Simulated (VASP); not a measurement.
# GaN: single point with LDA

System: GaN, a slab with vacuum.

```
Ga N
1.0
     3.11015    0.00000    0.00000
    -1.55508    2.69347    0.00000
     0.00000    0.00000   18.00000
Ga N
1 1
Direct
  0.33333 0.66667 0.39272
  0.66667 0.33333 0.39205
```

```
Program             : VASP 6.6.1
Task                : single point
Functional          : LDA
Potentials or basis : VASP PAW LDA potentials, release 64 (Ga_d, N)
Cutoff              : 520 eV
k mesh              : 12 × 12 × 1
Occupations         : gaussian, width 0.04 eV
Spin                : no spin polarisation
```

```json
{
  "Largest force": "0.045 eV/Å",
  "Band gap on the k mesh": "2.68 eV (least direct gap 2.78 eV)"
}
```

Forces on the atoms (eV/Å):
```
Ga   0.000  0.000 -0.045
N    0.000  0.000  0.045
```

Levels at points of the mesh, in eV from the valence-band top:
| k point | band 5 | band 6 | band 7 | band 8 | band 9 | band 10 | band 11 | band 12 | band 13 | band 14 |
| --- | --- | --- | --- | --- | --- | --- | --- | --- | --- | --- |
| (0.00, 0.00, 0.00) | -13.03 | -12.33 | -2.94 | -0.09 | -0.09 | 2.68 | 5.05 | 5.50 | 6.20 | 6.66 |
| (0.50, 0.00, 0.00) | -13.02 | -11.04 | -6.38 | -2.15 | -0.39 | 4.83 | 5.82 | 8.60 | 9.67 | 10.02 |

Run time: 45 s on 1 thread of Intel(R) Xeon(R) Processor (Emerald Rapids), with other jobs on the host, peak memory 0.23 GiB.
